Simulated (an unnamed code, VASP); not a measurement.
## Two plane-wave programs on Al2O3

```
CELL_PARAMETERS angstrom
2.26234 1.30617 4.93900
-2.26234 1.30617 4.93900
0.00000 -2.61233 4.93900
ATOMIC_POSITIONS crystal
Al 0.85594 0.85594 0.85594
Al 0.64406 0.64406 0.64406
Al 0.14406 0.14406 0.14406
Al 0.35594 0.35594 0.35594
O 0.05616 0.44384 0.75000
O 0.75000 0.05616 0.44384
O 0.44384 0.75000 0.05616
O 0.94384 0.55616 0.25000
O 0.25000 0.94384 0.55616
O 0.55616 0.25000 0.94384
```

Alike in both runs: task single point; functional PBE; k mesh 6 × 6 × 6; occupations gaussian, width 0.05 eV; no spin polarisation.

|  | VASP | unnamed code |
| --- | --- | --- |
| version | VASP 6.6.1 | unnamed code |
| potentials or method | VASP PAW PBE potentials, release 64 (Al, O) | scalar-relativistic, plane waves, PAW |
| plane-wave cutoff (eV) | 520 | 520 |
| valence electrons in the cell | 48 | 48 |

|  | VASP | unnamed code | unnamed code less VASP |
| --- | --- | --- | --- |
| gap on the k mesh at the Fermi level (eV) | 4.34 | 4.35 | +0.010 |
| least direct gap on the mesh (eV) | 4.34 | 4.35 | +0.010 |
| pressure (GPa) | 6.9 | 6.9 | +0.04 |
| traceless stress, the component that is largest in VASP (GPa) | -51.10 | -50.93 | +0.169 |
| rms of the force components (eV/Å) | 0.402 | 0.397 | -0.0046 |

Atom by atom the forces differ by 0.008 eV/Å (rms over components).

Run times:

|  | VASP | unnamed code |
| --- | --- | --- |
| wall time | not given | 10 s |
| run on | 1 core | 2 threads |
| processor | AMD EPYC 9R45 (Zen 5) | Arm Neoverse N1 |
| launch command | `mpirun -np 1 vasp_std > vasp.out` | `dft run input.yaml --threads 2 --pin off --max-ram 4096MiB --backend cpu --events-out ev --progress --plain --runs-dir out` |

Each time is that of a single run on a host shared with other jobs, which can slow it. A run may also have computed things that aren't shown. The unnamed code was a development build. These times show the scale of the cost.
